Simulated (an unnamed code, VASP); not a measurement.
## Two plane-wave programs on Mo3P5

```
CELL_PARAMETERS angstrom
4.94568 0.00000 0.00000
0.00000 4.94568 0.00000
0.00000 0.00000 4.94568
ATOMIC_POSITIONS crystal
Mo 0.50000 0.00000 0.00000
Mo 0.00000 0.50000 0.00000
Mo 0.00000 0.00000 0.50000
P 0.00000 0.50000 0.50000
P 0.50000 0.00000 0.50000
P 0.50000 0.50000 0.00000
P 0.50000 0.50000 0.50000
P 0.00000 0.00000 0.00000
```

Alike in both runs: functional PBE; k mesh 4 × 4 × 4; occupations gaussian, width 0.1 eV; no spin polarisation.

The unnamed code relaxed the structure, and its values are those at the end. VASP's run is a single point on that final structure, the one shown.

|  | VASP | unnamed code |
| --- | --- | --- |
| version | VASP 6.6.1 | unnamed code |
| potentials or method | VASP PAW PBE potentials, release 64 (Mo_sv, P) | scalar-relativistic, plane waves, PAW |
| plane-wave cutoff (eV) | 520 | 420 |
| valence electrons in the cell | 67 | 67 |

```tsv
	VASP	unnamed code	unnamed code less VASP
gap on the k mesh at the Fermi level (eV)	none	none	-
pressure (GPa)	0.1	0.1	0.00
```

A gap of «none» marks a metal or a gap that the smearing closes. The functional is the same, so the differences come from potentials, cutoffs and numerics.

Run times:

- unnamed code: 11 s of wall time on 1 thread of an Arm Neoverse V2, started by `dft run input.yaml --threads 1 --pin off --max-ram 2048MiB --backend cpu --events-out ev --progress --plain --runs-dir out`.

Each time is that of a single run on a host shared with other jobs, which can slow it. The unnamed code's time covers its whole relaxation, of 4 steps. The unnamed code was a development build.
